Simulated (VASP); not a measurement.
# Ru (Cmcm) in VASP: notebook

Ru is run at these levels: PBEsol; tasks: single point.

All numbers are computed with VASP 6.6.1; they aren't measurements. Logs are shortened: lines on timing, memory, paths and dates and some standing lists are left out, and cuts for length are marked.

### 1 The cell of the first run

The structure is orthorhombic, space group Cmcm (No. 63). The conventional cell has a = 2.797 Å, b = 4.845 Å, c = 4.252 Å, α = 90.00°, β = 90.00°, γ = 90.00°. Within 3.5 Å of Ru (site symmetry m2m) lie 12 Ru at 2.64 to 2.80 Å.

### 2 Single point, PBEsol (atoms displaced along a vibrational mode, the cell strained)

INCAR reads:

```
PREC     = Accurate       # precision mode
ENCUT    = 520            # plane-wave cutoff, eV
EDIFF    = 1E-7           # SCF threshold, eV
ISMEAR   = 0              # smearing method
SIGMA    = 0.15           # smearing width, eV
LREAL    = F              # projectors in reciprocal space
LASPH    = T              # aspherical terms in the spheres
NELM     = 80             # most SCF steps
ALGO     = Fast           # electronic algorithm
ISIF     = 2              # what is computed and relaxed
LWAVE    = F              # write WAVECAR
LCHARG   = F              # write CHGCAR
GGA      = PS             # functional
NBANDS   = 21             # bands
```

KPOINTS reads:

```
regular mesh
0
Gamma
  18 18 10
```

POSCAR reads:

```
Ru
1.0
    2.7972721434      0.0000000000      0.0000000000
   -1.3986360717      2.4225087375      0.0000000000
    0.0000000000      0.0000000000      4.2523798378
Ru
2
Direct
    0.3233090145      0.6466180290      0.2500000000
    0.6766909855      0.3533819710      0.7500000000
```

Potentials or basis: VASP PAW PBE potentials, release 64 (Ru_pv).

Command:

```sh
$ cat potpaw_PBE.64/Ru_pv/POTCAR > POTCAR
$ mpirun -np 1 vasp_std > vasp.out
```

OUTCAR:

```text
PREC = Accurate
   ENCUT = 520
   EDIFF = 1E-7
   ISMEAR = 0
   LREAL = F
   LASPH = T
   NELM = 80
   ISIF = 2
   GGA = PS

 ion  position               nearest neighbor table
   1  0.323  0.647  0.250-   2 2.64   2 2.64   2 2.64   2 2.64   2 2.73   2 2.73
   2  0.677  0.353  0.750-   1 2.64   1 2.64   1 2.64   1 2.64   1 2.73   1 2.73

  LATTYP: Found a hexagonal cell.
 ALAT       =     2.7972721434
 C/A-ratio  =     1.5201881046

  Lattice vectors:

 A1 = (   2.7972721434,   0.0000000000,   0.0000000000)
 A2 = (  -1.3986360717,   2.4225087375,   0.0000000000)
 A3 = (   0.0000000000,   0.0000000000,   4.2523798378)

Analysis of symmetry for initial positions (statically):
=====================================================================
 Subroutine PRICEL returns:
 Original cell was already a primitive cell.

 Routine SETGRP: Setting up the symmetry group for a
 hexagonal supercell.

 Subroutine GETGRP returns: Found  8 space group operations
 (whereof  4 operations were pure point group operations)
 out of a pool of 24 trial point group operations.

The static configuration has the point symmetry C_2h.
 The point group associated with its full space group is D_2h.

Analysis of symmetry for dynamics (positions and initial velocities):
=====================================================================
 Subroutine PRICEL returns:
 Original cell was already a primitive cell.

 Routine SETGRP: Setting up the symmetry group for a
 hexagonal supercell.

 Subroutine GETGRP returns: Found  8 space group operations
 (whereof  4 operations were pure point group operations)
 out of a pool of 24 trial point group operations.

The dynamic configuration has the point symmetry C_2h.
 The point group associated with its full space group is D_2h.

 Subroutine INISYM returns: Found  8 space group operations
 (whereof  4 operations are pure point group operations),
 and found     1 'primitive' translations

----------------------------------------------------------------------------------------

                                     Primitive cell

  volume of cell :      28.8159

  direct lattice vectors                    reciprocal lattice vectors
     2.797272143  0.000000000  0.000000000     0.357491137  0.206397604  0.000000000
    -1.398636072  2.422508737  0.000000000     0.000000000  0.412795209  0.000000000
     0.000000000  0.000000000  4.252379838     0.000000000  0.000000000  0.235162436

  length of vectors
     2.797272143  2.797272143  4.252379838     0.412795209  0.412795209  0.235162436

  position of ions in fractional coordinates (direct lattice)
     0.323309014  0.646618029  0.250000000
     0.676690986  0.353381971  0.750000000

  ion indices of the primitive-cell ions
   primitive index   ion index
                 1           1
                 2           2

----------------------------------------------------------------------------------------

 KPOINTS: regular mesh

Automatic generation of k-mesh.
 Grid dimensions read from file:
 generate k-points for:   18   18   10

 Generating k-lattice:

  Cartesian coordinates                     Fractional coordinates (reciprocal lattice)
     0.019860619  0.011466534  0.000000000     0.055555556 -0.000000000  0.000000000
     0.000000000  0.022933067  0.000000000     0.000000000  0.055555556  0.000000000
     0.000000000  0.000000000  0.023516244     0.000000000  0.000000000  0.100000000

  Length of vectors
     0.022933067  0.022933067  0.023516244

  Shift w.r.t. Gamma in fractional coordinates (k-lattice)
     0.000000000  0.000000000  0.000000000

 Subroutine IBZKPT returns following result:
 ===========================================

 Found    546 irreducible k-points:

 Following reciprocal coordinates:
            Coordinates               Weight
  0.000000  0.000000  0.000000      1.000000
  0.055556  0.000000  0.000000      4.000000
  0.000000  0.055556  0.000000      2.000000
  0.111111  0.000000  0.000000      4.000000
  0.000000  0.111111  0.000000      2.000000
  0.166667  0.000000  0.000000      4.000000
[... 16 lines left out ...]
 -0.055556  0.166667  0.000000      4.000000
 -0.166667  0.111111  0.000000      4.000000
 [... further k-points ...]
   k-points           NKPTS =    546   k-points in BZ     NKDIM =    546   number of bands    NBANDS=     21
   number of dos      NEDOS =    301   number of ions     NIONS =      2
   total plane-waves  NPLWV =  18432
   dimension x,y,z NGX =    24 NGY =   24 NGZ =   32
   dimension x,y,z NGXF=    48 NGYF=   48 NGZF=   64
   ions per type =               2
   NGX,Y,Z   is equivalent  to a cutoff of  14.26, 14.26, 12.51 a.u.
   NGXF,Y,Z  is equivalent  to a cutoff of  28.53, 28.53, 25.02 a.u.
 SYSTEM =  unknown system
   PREC   = accura    normal or accurate (medium, high low for compatibility)
   ISTART =      0    job   : 0-new  1-cont  2-samecut
   ICHARG =      2    charge: 1-file 2-atom 10-const
   ISPIN  =      1    spin polarized calculation?
   LNONCOLLINEAR =      F non collinear calculations
   LSORBIT =      F    spin-orbit coupling
   LASPH  =      T    aspherical Exc in radial PAW
   ENCUT  =  520.0 eV  38.22 Ry    6.18 a.u.   5.20  5.20  7.91*2*pi/ulx,y,z
   NELM   =     80;   NELMIN=  2; NELMDL= -5     # of ELM steps
   EDIFF  = 0.1E-06   stopping-criterion for ELM
   LREAL  =      F    real-space projection
   EDIFFG = 0.1E-05   stopping-criterion for IOM
   NSW    =      0    number of steps for IOM
   IBRION =     -1    ionic relax: 0-MD 1-quasi-New 2-CG
   NFREE  =      0    steps in history (QN), initial steepest desc. (CG)
   ISIF   =      2    stress and relaxation
   ISYM   =      2    0-nonsym 1-usesym 2-fastsym
   POTIM  = 0.5000    time-step for ionic-motion
   TEBEG  =    0.0;   TEEND  =   0.0 temperature during run
   PSTRESS=    0.0 pullay stress
   NELECT =      28.0000    total number of electrons
   NUPDOWN=      -1.0000    fix difference up-down
   EMIN   =  10.00;   EMAX   =-10.00  energy-range for DOS
   EFERMI =   0.00;   METHOD = LEGACY
   ISMEAR =     0;   SIGMA  =   0.15  broadening in eV -4-tet -1-fermi 0-gaus
   EFERMI_NEDOS =   21; number of points for ismear=-14 and -15
   IALGO  =     68    algorithm
   IMIX   =      4    mixing-type and parameters
     AMIX     =   0.40;   BMIX     =  1.00
     AMIX_MAG =   1.60;   BMIX_MAG =  1.00
  volume/ion in A,a.u.               =      14.41        97.23
  Fermi-wavevector in a.u.,A,eV,Ry     =   1.621499  3.064190 35.773260  2.629260
  Thomas-Fermi vector in A             =   2.715265
   LORBIT       =      0    0 simple, 1 ext, 2 COOP (PROOUT), +10 PAW based schemes
   GGA     = PS    functional components
   LHFCALC =     F    Hartree Fock is set to
   AEXX    =    0.0000 exact exchange contribution
   IVDW    =     0    specifies the selected vdW correction
   LEPSILON=     F    determine dielectric tensor
   LRPA    =     F    only Hartree local field effects (RPA)
 non-spin polarized calculation
 RMM-DIIS sequential band-by-band and
 Gauss-broadening in eV      SIGMA  =   0.15
  energy-cutoff  :      520.00
  volume of cell :       28.82
 maximum number of plane-waves:       793
 NGX is ok and might be reduce to    24

 number of electron      27.9999999 magnetization

 Free energy of the ion-electron system (eV)
  ---------------------------------------------------
  ext. energy  EPLUGINS =         0.00000000
  ---------------------------------------------------
  free energy    TOTEN  =       -20.12917862 eV

  energy without entropy =      -20.10760237  energy(sigma->0) =      -20.11839049

 E-fermi :  11.6611     XC(G=0): -13.9109

 val. band max:       11.6606866221   @ k =   0.0000   0.3333   0.0000
 cond. band min:      11.6620518494   @ k =   0.2778   0.1111   0.2000
 fundamental gap:      0.0013652273
 Fermi energy:        11.6611226253

 k-point     1 :       0.0000    0.0000    0.0000
  band No.  band energies     occupation
      1     -31.7987      2.00000
      2     -31.0486      2.00000
      3     -30.9778      2.00000
      4     -30.8482      2.00000
      5     -30.8318      2.00000
      6     -30.7622      2.00000
[... 13 lines left out ...]
     20      22.0110      0.00000
     21      22.0530      0.00000

 k-point     2 :       0.0556    0.0000    0.0000
  band No.  band energies     occupation
      1     -31.7895      2.00000
      2     -31.0618      2.00000
      3     -30.9867      2.00000
      4     -30.8575      2.00000
      5     -30.8412      2.00000
      6     -30.7676      2.00000
[... 13 lines left out ...]
     20      22.0108      0.00000
     21      22.0507      0.00000

 k-point     3 :       0.0000    0.0556    0.0000
  band No.  band energies     occupation
      1     -31.7907      2.00000
      2     -31.0540      2.00000
      3     -30.9945      2.00000
      4     -30.8644      2.00000
      5     -30.8341      2.00000
      6     -30.7662      2.00000
[... 13 lines left out ...]
     20      22.0107      0.00000
     21      22.0506      0.00000

 k-point     4 :       0.1111    0.0000    0.0000
  band No.  band energies     occupation
      1     -31.7622      2.00000
      2     -31.1018      2.00000
      3     -31.0099      2.00000
      4     -30.9037      2.00000
      5     -30.8490      2.00000
      6     -30.7840      2.00000
[... 13 lines left out ...]
     20      22.0107      0.00000
     21      22.0453      0.00000

 k-point     5 :       0.0000    0.1111    0.0000
  band No.  band energies     occupation
      1     -31.7674      2.00000
      2     -31.0694      2.00000
      3     -31.0428      2.00000
      4     -30.9106      2.00000
      5     -30.8410      2.00000
      6     -30.7783      2.00000
[... 13 lines left out ...]
     20      22.0107      0.00000
     21      22.0450      0.00000
[... 382 lines left out ...]
     20      22.0106      0.00000
     21      22.0469      0.00000

 k-point    22 :       0.1111    0.0556    0.0000
  band No.  band energies     occupation
      1     -31.7394      2.00000
      2     -31.1273      2.00000
      3     -31.0451      2.00000
      4     -30.9474      2.00000
      5     -30.8539      2.00000
      6     -30.7961      2.00000
[... 13 lines left out ...]
     20      22.0106      0.00000
     21      22.0408      0.00000

 k-point    23 :      -0.0556    0.1667    0.0000
  band No.  band energies     occupation
      1     -31.7434      2.00000
      2     -31.1016      2.00000
      3     -31.0726      2.00000
      4     -30.9477      2.00000
      5     -30.8514      2.00000
      6     -30.7917      2.00000
[... 13 lines left out ...]
     20      22.0106      0.00000
     21      22.0405      0.00000

 k-point    24 :      -0.1667    0.1111    0.0000
  band No.  band energies     occupation
      1     -31.7331      2.00000
      2     -31.1438      2.00000
      3     -31.0354      2.00000
      4     -30.9331      2.00000
      5     -30.8619      2.00000
      6     -30.8029      2.00000
[... 13 lines left out ...]
     20      22.0106      0.00000
     21      22.0407      0.00000

 [... further k-points ...]

------------------------ aborting loop because EDIFF is reached ----------------------------------------

  FORCE on cell =-STRESS in cart. coord.  units (eV):
  Direction    XX          YY          ZZ          XY          YZ          ZX
  --------------------------------------------------------------------------------------
  -------------------------------------------------------------------------------------
  Total       -4.4229460     -4.8106213     -2.2748144      0.0000000     -0.0000000      0.0000000
  in kB     -245.9178770   -267.4728019   -126.4807506      0.0000000     -0.0000000      0.0000000
  external PRESSURE =    -213.2904765 kB  Pullay stress =       0.0000000 kB

 VOLUME and BASIS-vectors are now :
 -----------------------------------------------------------------------------
  energy-cutoff  :      520.00
  volume of cell :       28.82
      direct lattice vectors                 reciprocal lattice vectors
     2.797272143  0.000000000  0.000000000     0.357491137  0.206397604  0.000000000
    -1.398636072  2.422508737  0.000000000     0.000000000  0.412795209  0.000000000
     0.000000000  0.000000000  4.252379838     0.000000000  0.000000000  0.235162436

 POSITION                                       TOTAL-FORCE (eV/Angst)
 -----------------------------------------------------------------------------------
     -0.00000      1.56644      1.06309         0.000000      0.640689      0.000000
      1.39864      0.85607      3.18928        -0.000000     -0.640689     -0.000000
 -----------------------------------------------------------------------------------
    total drift:                               -0.000000      0.000000     -0.000000

  FREE ENERGIE OF THE ION-ELECTRON SYSTEM (eV)
  ---------------------------------------------------
  free  energy   TOTEN  =       -20.1291786204 eV

  energy  without entropy=      -20.1076023682  energy(sigma->0) =      -20.11839049
```

It took 1.7 min on 1 thread of Intel Xeon 6975P-C (Granite Rapids), shared host; peak memory 0.35 GiB.

What came out:

```
Free energy            : -20.1292 eV
Pressure               : -21.3 GPa
Largest force          : 0.641 eV/Å
Band gap on the k mesh : zero (bands 14 and 15 overlap by 2.79 eV)
```

Forces on the atoms (eV/Å):
```
Ru   0.000  0.641  0.000
Ru   0.000 -0.641  0.000
```

Stress tensor (GPa, compression positive):
```
-24.59   0.00   0.00
  0.00 -26.75   0.00
  0.00   0.00 -12.65
```

Caveat: the cell differs from its parent crystal (atoms displaced along a vibrational mode, the cell strained); the stress differs along the axes, from -27 to -13 GPa; the PAW data sets were made with another functional, which shifts forces and pressure a little.

(Part 1 of 2 ends here.)
